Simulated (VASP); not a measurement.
GaSb3:

```
CELL_PARAMETERS angstrom
5.13000 0.00000 0.00000
0.00000 5.13000 0.00000
0.00000 0.00000 5.13000
ATOMIC_POSITIONS crystal
Ga 0.00000 0.00000 0.00000
Sb 0.50000 0.00000 0.00000
Sb 0.00000 0.00000 0.50000
Sb 0.00000 0.50000 0.00000
```

```yaml
Program: VASP 6.6.1
Task: relaxation of cell and atoms
Functional: PBE
Potentials_or_basis: VASP PAW PBE potentials, release 64 (Ga_d, Sb)
Cutoff: 500 eV
k_mesh: 5 × 5 × 5
Occupations: fermi-dirac, width 0.02 eV
Spin: no spin polarisation
```

At the start: pressure 6.6 GPa; volume 33.75 Å³/atom.

Problem. How do energy, volume and symmetry change on relaxing?

Solution. Over 3 steps the energy falls by 98.3 meV/atom and the volume is 39.20 Å³/atom (+16.2 %); space group Pm-3m (No. 221, to 0.1 Å) before and after.

Step by step:
```tsv
step	energy change (eV)	largest force (eV/Å)	pressure (GPa)	volume (Å³)
1	0.0000	0.0000	6.55	135.01
2	-0.3665	0.0000	-1.21	163.82
3	-0.3930	0.0000	0.05	156.81
```

Final structure:
```
Ga Sb
1.0
     5.39251    0.00000    0.00000
     0.00000    5.39251    0.00000
     0.00000    0.00000    5.39251
Ga Sb
1 3
Direct
  0.00000 0.00000 0.00000
  0.50000 0.00000 0.00000
  0.00000 0.00000 0.50000
  0.00000 0.50000 0.00000
```

Caveat: the volume moved by over 15 % at a fixed basis, so the end points are rough.

Timing: the PBE cell relaxation behind this (4 atoms in its input) took 60 s of wall time on one MPI rank of Intel Xeon 8481C. The command was `mpirun -np 1 vasp_std > vasp.out`. The host was shared with other jobs.
